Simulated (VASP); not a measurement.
SiC:

```
Si C
1.0
     3.09396    0.00000    0.00000
    -1.54698    2.67945    0.00000
     0.00000    0.00000   10.12878
Si C
4 4
Direct
  0.66667 0.33333 0.93784
  0.33333 0.66667 0.43784
  0.00000 0.00000 0.68790
  0.00000 0.00000 0.18790
  0.66667 0.33333 0.74981
  0.33333 0.66667 0.24981
  0.00000 0.00000 0.50045
  0.00000 0.00000 0.00045
```

Base run:

| Item | Value |
| --- | --- |
| Program | VASP 6.6.1 |
| Functional | PBE |
| Potentials or basis | VASP PAW PBE potentials, release 64 (Si, C) |
| Cutoff | 600 eV |
| k mesh | 10 × 10 × 3 |
| Occupations | gaussian, width 0.01 eV |
| Spin | no spin polarisation |

Its results: band gap on the k mesh 2.22 eV (least direct gap 3.34 eV); pressure -0.2 GPa.

Task: The run is repeated on the same cell with these changes: functional from PBE to r2SCAN; cutoff from 600 eV to 660 eV; occupations from gaussian, width 0.01 eV to fermi-dirac, width 0.01 eV. What comes out?

Result: Band gap on the k mesh 2.60 eV (least direct gap 3.78 eV); pressure -3.9 GPa.

Caveats: the cell stands under tension (at least some runs); the PAW data sets were made with another functional, which shifts forces and pressure a little (at least some runs).

A k mesh can miss the band edges.

Wall times with 8 atoms in the input: PBE single point, 66 s; r2SCAN single point, 5.2 min. They ran on one MPI rank of Intel Xeon Platinum 8259CL (Skylake/Cascade Lake). Launch command: `mpirun -np 1 vasp_std > vasp.out`. Each time covers all that its run computed. The hosts were shared with other jobs.
